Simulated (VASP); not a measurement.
# ZnSe in VASP: single point with r2SCAN

Aim: the single point of ZnSe with r2SCAN.

Program: VASP 6.6.1. These are calculated values, not measurements. Logs are shortened: lines on timing, memory, paths and dates and some standing lists are left out, and cuts for length are marked.

### 1 The cell of the first run

The cell holds a slab with vacuum, 4 atoms: a = 4.027 Å, b = 4.027 Å, c = 30.000 Å, α = 90.00°, β = 90.00°, γ = 90.00°.

### 2 Single point, r2SCAN

POSCAR

```
ZnSe
1.0
    4.0273728829      0.0000000000      0.0000000000
    0.0000000000      4.0273728829      0.0000000000
    0.0000000000      0.0000000000     30.0000000000
Zn Se
2 2
Direct
    0.0000000000      0.0000000000      0.5000000000
    0.5000000000      0.5000000000      0.5000000000
    0.0000000000      0.5000000000      0.5504390380
    0.5000000000      0.0000000000      0.4495609620
```

INCAR.step1

```
  PREC = Accurate
  ENCUT = 440
  ISMEAR = -4
  SIGMA = 0.02
  LREAL = F
  LASPH = T
  NELM = 120
  LDIPOL = T
  IDIPOL = 3
  DIPOL = 0.5 0.5 0.500
  NBANDS = 26
  GGA = PE
  ALGO = Normal
  EDIFF = 1E-5
  LWAVE = T
  LCHARG = F
  GGA_COMPAT = F
  NELMDL = -8
```

INCAR.step2

```
  PREC = Accurate
  ENCUT = 440
  EDIFF = 1E-6
  ISMEAR = -4
  SIGMA = 0.02
  LREAL = F
  LASPH = T
  NELM = 120
  ALGO = Normal
  ISIF = 2
  LWAVE = F
  LCHARG = F
  LDIPOL = T
  IDIPOL = 3
  DIPOL = 0.5 0.5 0.500
  METAGGA = R2SCAN
  LMIXTAU = T
  NBANDS = 26
  ISTART = 1
  GGA_COMPAT = F
```

KPOINTS

```
regular mesh
0
Gamma
  8 8 1
```

Potentials or basis: VASP PAW PBE potentials, release 64 (Zn, Se).

The run is started by

```console
cat potpaw_PBE.64/Zn/POTCAR potpaw_PBE.64/Se/POTCAR > POTCAR
cp INCAR.step1 INCAR
mpirun -np 1 vasp_std > vasp.out
cp INCAR.step2 INCAR
mpirun -np 1 vasp_std > vasp.out
```

OUTCAR:

```text
PREC = Accurate
   ENCUT = 440
   EDIFF = 1E-6
   ISMEAR = -4
   LREAL = F
   LASPH = T
   NELM = 120
   ISIF = 2
   METAGGA = R2SCAN
   ISTART = 1

 ion  position               nearest neighbor table
   1  0.000  0.000  0.500-   3 2.52   4 2.52   3 2.52   4 2.52   2 2.85   2 2.85   2 2.85   2 2.85

   2  0.500  0.500  0.500-   3 2.52   4 2.52   4 2.52   3 2.52   1 2.85   1 2.85   1 2.85   1 2.85

   3  0.000  0.500  0.550-   1 2.52   2 2.52   1 2.52   2 2.52
   4  0.500  0.000  0.450-   1 2.52   2 2.52   2 2.52   1 2.52

  LATTYP: Found a simple tetragonal cell.
 ALAT       =     4.0273728829
 C/A-ratio  =     7.4490246799

  Lattice vectors:

 A1 = (   4.0273728829,   0.0000000000,   0.0000000000)
 A2 = (   0.0000000000,   4.0273728829,   0.0000000000)
 A3 = (   0.0000000000,   0.0000000000,  30.0000000000)

Analysis of symmetry for initial positions (statically):
=====================================================================
 Subroutine PRICEL returns:
 Original cell was already a primitive cell.

 Routine SETGRP: Setting up the symmetry group for a
 simple tetragonal supercell.

 Subroutine GETGRP returns: Found 16 space group operations
 (whereof  8 operations were pure point group operations)
 out of a pool of 16 trial point group operations.

The static configuration has the point symmetry D_2d.
 The point group associated with its full space group is D_4h.

Analysis of symmetry for dynamics (positions and initial velocities):
=====================================================================
 Subroutine PRICEL returns:
 Original cell was already a primitive cell.

 Routine SETGRP: Setting up the symmetry group for a
 simple tetragonal supercell.

 Subroutine GETGRP returns: Found 16 space group operations
 (whereof  8 operations were pure point group operations)
 out of a pool of 16 trial point group operations.

The dynamic configuration has the point symmetry D_2d.
 The point group associated with its full space group is D_4h.

 Subroutine INISYM returns: Found 16 space group operations
 (whereof  8 operations are pure point group operations),
 and found     1 'primitive' translations

----------------------------------------------------------------------------------------

                                     Primitive cell

  volume of cell :     486.5920

  direct lattice vectors                    reciprocal lattice vectors
     4.027372883  0.000000000  0.000000000     0.248300823  0.000000000  0.000000000
     0.000000000  4.027372883  0.000000000     0.000000000  0.248300823  0.000000000
     0.000000000  0.000000000 30.000000000     0.000000000  0.000000000  0.033333333

  length of vectors
     4.027372883  4.027372883 30.000000000     0.248300823  0.248300823  0.033333333

  position of ions in fractional coordinates (direct lattice)
     0.000000000  0.000000000  0.500000000
     0.500000000  0.500000000  0.500000000
     0.000000000  0.500000000  0.550439038
     0.500000000  0.000000000  0.449560962

  ion indices of the primitive-cell ions
   primitive index   ion index
                 1           1
                 2           2
                 3           3
                 4           4

----------------------------------------------------------------------------------------

 KPOINTS: regular mesh

Automatic generation of k-mesh.
 Grid dimensions read from file:
 generate k-points for:    8    8    1

 Generating k-lattice:

  Cartesian coordinates                     Fractional coordinates (reciprocal lattice)
     0.031037603  0.000000000  0.000000000     0.125000000  0.000000000  0.000000000
     0.000000000  0.031037603  0.000000000     0.000000000  0.125000000  0.000000000
     0.000000000  0.000000000  0.033333333     0.000000000  0.000000000  1.000000000

  Length of vectors
     0.031037603  0.031037603  0.033333333

  Shift w.r.t. Gamma in fractional coordinates (k-lattice)
     0.000000000  0.000000000  0.000000000

 TETIRR: Found    100 inequivalent tetrahedra from      384

 Subroutine IBZKPT returns following result:
 ===========================================

 Found     15 irreducible k-points:

 Following reciprocal coordinates:
            Coordinates               Weight
  0.000000  0.000000  0.000000      1.000000
  0.125000  0.000000  0.000000      4.000000
  0.250000  0.000000  0.000000      4.000000
  0.375000  0.000000  0.000000      4.000000
  0.500000  0.000000  0.000000      2.000000
  0.125000  0.125000  0.000000      4.000000
  0.250000  0.125000  0.000000      8.000000
  0.375000  0.125000  0.000000      8.000000
  0.500000  0.125000  0.000000      4.000000
  0.250000  0.250000  0.000000      4.000000
  0.375000  0.250000  0.000000      8.000000
  0.500000  0.250000  0.000000      4.000000
  0.375000  0.375000  0.000000      4.000000
  0.500000  0.375000  0.000000      4.000000
  0.500000  0.500000  0.000000      1.000000
   k-points           NKPTS =     15   k-points in BZ     NKDIM =     15   number of bands    NBANDS=     26
   number of dos      NEDOS =    301   number of ions     NIONS =      4
   total plane-waves  NPLWV = 164640
   dimension x,y,z NGX =    28 NGY =   28 NGZ =  210
   dimension x,y,z NGXF=    56 NGYF=   56 NGZF=  420
   ions per type =               2   2
   NGX,Y,Z   is equivalent  to a cutoff of  11.56, 11.56, 11.64 a.u.
   NGXF,Y,Z  is equivalent  to a cutoff of  23.12, 23.12, 23.27 a.u.
 SYSTEM =  unknown system
   PREC   = accura    normal or accurate (medium, high low for compatibility)
   ISTART =      1    job   : 0-new  1-cont  2-samecut
   ICHARG =      0    charge: 1-file 2-atom 10-const
   ISPIN  =      1    spin polarized calculation?
   LNONCOLLINEAR =      F non collinear calculations
   LSORBIT =      F    spin-orbit coupling
   LASPH  =      T    aspherical Exc in radial PAW
   ENCUT  =  440.0 eV  32.34 Ry    5.69 a.u.   6.89  6.89 51.31*2*pi/ulx,y,z
   NELM   =    120;   NELMIN=  2; NELMDL=  0     # of ELM steps
   EDIFF  = 0.1E-05   stopping-criterion for ELM
   LREAL  =      F    real-space projection
   EDIFFG = 0.1E-04   stopping-criterion for IOM
   NSW    =      0    number of steps for IOM
   IBRION =     -1    ionic relax: 0-MD 1-quasi-New 2-CG
   NFREE  =      0    steps in history (QN), initial steepest desc. (CG)
   ISIF   =      2    stress and relaxation
   ISYM   =      2    0-nonsym 1-usesym 2-fastsym
   POTIM  = 0.5000    time-step for ionic-motion
   TEBEG  =    0.0;   TEEND  =   0.0 temperature during run
   PSTRESS=    0.0 pullay stress
   NELECT =      36.0000    total number of electrons
   NUPDOWN=      -1.0000    fix difference up-down
   EMIN   =  10.00;   EMAX   =-10.00  energy-range for DOS
   EFERMI =   0.00;   METHOD = LEGACY
   ISMEAR =    -4;   SIGMA  =   0.02  broadening in eV -4-tet -1-fermi 0-gaus
   EFERMI_NEDOS =   21; number of points for ismear=-14 and -15
   IALGO  =     38    algorithm
   IMIX   =      4    mixing-type and parameters
     AMIX     =   0.40;   BMIX     =  1.00
     AMIX_MAG =   1.60;   BMIX_MAG =  1.00
  volume/ion in A,a.u.               =     121.65       820.92
  Fermi-wavevector in a.u.,A,eV,Ry     =   0.687259  1.298732  6.426378  0.472325
  Thomas-Fermi vector in A             =   1.767723
   LORBIT       =      0    0 simple, 1 ext, 2 COOP (PROOUT), +10 PAW based schemes
   METAGGA = R2SCAN    functional components
   LHFCALC =     F    Hartree Fock is set to
   AEXX    =    0.0000 exact exchange contribution
   IVDW    =     0    specifies the selected vdW correction
   LEPSILON=     F    determine dielectric tensor
   LRPA    =     F    only Hartree local field effects (RPA)
 non-spin polarized calculation
 Fermi weights with tetrahedron method witout Bloechl corrections
  energy-cutoff  :      440.00
  volume of cell :      486.59
 maximum number of plane-waves:     10240
 NGX is ok and might be reduce to    28
   NGX = 13   NGY = 13   NGZ =103

 number of electron      36.0000045 magnetization

 dipolmoment           0.000000      0.000000     -0.000000 electrons x Angstroem

 Free energy of the ion-electron system (eV)
  ---------------------------------------------------
  ext. energy  EPLUGINS =         0.00000000
  ---------------------------------------------------
  free energy    TOTEN  =       -48.95764244 eV

  energy without entropy =      -48.95764244  energy(sigma->0) =      -48.95764244

 E-fermi :  -4.8347     XC(G=0):  -2.0656

 val. band max:       -4.8670647261   @ k =   0.0000   0.0000   0.0000
 cond. band min:      -2.0523772122   @ k =   0.0000   0.0000   0.0000
 fundamental gap:      2.8146875139
 Fermi energy:        -4.8347471253

 k-point     1 :       0.0000    0.0000    0.0000
  band No.  band energies     occupation
      1     -18.2235      2.00000
      2     -17.3745      2.00000
      3     -11.7788      2.00000
      4     -11.7389      2.00000
      5     -11.6893      2.00000
      6     -11.6893      2.00000
[... 18 lines left out ...]
     25       1.7413      0.00000
     26       1.9400      0.00000

 k-point     2 :       0.1250    0.0000    0.0000
  band No.  band energies     occupation
      1     -18.1560      2.00000
      2     -17.3628      2.00000
      3     -11.7694      2.00000
      4     -11.7176      2.00000
      5     -11.6607      2.00000
      6     -11.6565      2.00000
[... 18 lines left out ...]
     25       1.7625      0.00000
     26       1.8837      0.00000

 k-point     3 :       0.2500    0.0000    0.0000
  band No.  band energies     occupation
      1     -17.9727      2.00000
      2     -17.3482      2.00000
      3     -11.7280      2.00000
      4     -11.6492      2.00000
      5     -11.5886      2.00000
      6     -11.5779      2.00000
[... 18 lines left out ...]
     25       2.1124      0.00000
     26       2.2018      0.00000

 k-point     4 :       0.3750    0.0000    0.0000
  band No.  band energies     occupation
      1     -17.7306      2.00000
      2     -17.3821      2.00000
      3     -11.6457      2.00000
      4     -11.5052      2.00000
      5     -11.4970      2.00000
      6     -11.4684      2.00000
[... 18 lines left out ...]
     25       2.6884      0.00000
     26       2.7746      0.00000

 k-point     5 :       0.5000    0.0000    0.0000
  band No.  band energies     occupation
      1     -17.5116      2.00000
      2     -17.5116      2.00000
      3     -11.5316      2.00000
      4     -11.5316      2.00000
      5     -11.4197      2.00000
      6     -11.4197      2.00000
[... 18 lines left out ...]
     25       2.9730      0.00000
     26       2.9730      0.00000

 k-point     6 :       0.1250    0.1250    0.0000
  band No.  band energies     occupation
      1     -18.0902      2.00000
      2     -17.3493      2.00000
      3     -11.8005      2.00000
      4     -11.6471      2.00000
      5     -11.6416      2.00000
      6     -11.6343      2.00000
[... 166 lines left out ...]
 k-point    12 :       0.5000    0.2500    0.0000
  band No.  band energies     occupation
      1     -17.3704      2.00000
      2     -17.3704      2.00000
      3     -11.7087      2.00000
      4     -11.7087      2.00000
      5     -11.4121      2.00000
      6     -11.4121      2.00000
[... 18 lines left out ...]
     25       3.8024      0.00000
     26       3.8024      0.00000

 k-point    13 :       0.3750    0.3750    0.0000
  band No.  band energies     occupation
      1     -17.3808      2.00000
      2     -17.2385      2.00000
      3     -11.8498      2.00000
      4     -11.6842      2.00000
      5     -11.4431      2.00000
      6     -11.4060      2.00000
[... 18 lines left out ...]
     25       4.2215      0.00000
     26       4.2699      0.00000

 k-point    14 :       0.5000    0.3750    0.0000
  band No.  band energies     occupation
      1     -17.2639      2.00000
      2     -17.2639      2.00000
      3     -11.8022      2.00000
      4     -11.8022      2.00000
      5     -11.3894      2.00000
      6     -11.3894      2.00000
[... 18 lines left out ...]
     25       4.9438      0.00000
     26       4.9438      0.00000

 k-point    15 :       0.5000    0.5000    0.0000
  band No.  band energies     occupation
      1     -17.2180      2.00000
      2     -17.2180      2.00000
      3     -11.8372      2.00000
      4     -11.8372      2.00000
      5     -11.3664      2.00000
      6     -11.3664      2.00000
[... 18 lines left out ...]
     25       4.6662      0.00000
     26       4.6662      0.00000

------------------------ aborting loop because EDIFF is reached ----------------------------------------

 vacuum level on the upper side and lower side of the slab       (xc-potential included)        -0.010        -0.010

  FORCE on cell =-STRESS in cart. coord.  units (eV):
  Direction    XX          YY          ZZ          XY          YZ          ZX
  --------------------------------------------------------------------------------------
  -------------------------------------------------------------------------------------
  Total       -0.0746164     -0.0746164     -0.9254445      0.0000000      0.0000000      0.0000000
  in kB       -0.2456858     -0.2456858     -3.0471652      0.0000000      0.0000000      0.0000000
  external PRESSURE =      -1.1795123 kB  Pullay stress =       0.0000000 kB

 VOLUME and BASIS-vectors are now :
 -----------------------------------------------------------------------------
  energy-cutoff  :      440.00
  volume of cell :      486.59
      direct lattice vectors                 reciprocal lattice vectors
     4.027372883  0.000000000  0.000000000     0.248300823  0.000000000  0.000000000
     0.000000000  4.027372883  0.000000000     0.000000000  0.248300823  0.000000000
     0.000000000  0.000000000 30.000000000     0.000000000  0.000000000  0.033333333

 POSITION                                       TOTAL-FORCE (eV/Angst)
 -----------------------------------------------------------------------------------
      0.00000      0.00000     15.00000        -0.000000      0.000000     -0.000000
      2.01369      2.01369     15.00000         0.000000     -0.000000     -0.000000
      0.00000      2.01369     16.51317        -0.000000      0.000000     -0.252651
      2.01369      0.00000     13.48683         0.000000      0.000000      0.252651
 -----------------------------------------------------------------------------------
    total drift:                                0.000000      0.000000     -0.000000

  FREE ENERGIE OF THE ION-ELECTRON SYSTEM (eV)
  ---------------------------------------------------
  free  energy   TOTEN  =       -48.9576424399 eV

  energy  without entropy=      -48.9576424399  energy(sigma->0) =      -48.95764244

 vacuum level on the upper side and lower side of the slab         1.355         1.355
```

Run time: 38 min. Hardware: 1 thread of Intel Xeon 8259CL, shared host; peak memory 0.5 GiB.

What came out:

* Free energy: -48.9576 eV
* Largest force: 0.253 eV/Å
* Band gap on the k mesh: 2.81 eV

Forces in eV/Å, atoms in the order of the input:
```
Zn   0.000  0.000  0.000
Zn   0.000  0.000  0.000
Se   0.000  0.000 -0.253
Se   0.000  0.000  0.253
```

Levels at points of the mesh, in eV from the valence-band top:
```tsv
k point	band 15	band 16	band 17	band 18	band 19	band 20	band 21	band 22
(0.00, 0.00, 0.00)	-2.02	-0.61	0.00	0.00	2.81	3.16	3.73	6.22
(0.50, 0.00, 0.00)	-1.16	-1.16	-0.62	-0.62	3.76	3.76	6.32	6.32
(0.50, 0.50, 0.00)	-2.30	-2.30	-2.30	-2.30	4.35	4.35	4.69	4.69
```

Caveat: the PAW data sets were made with another functional, which shifts forces and pressure a little.
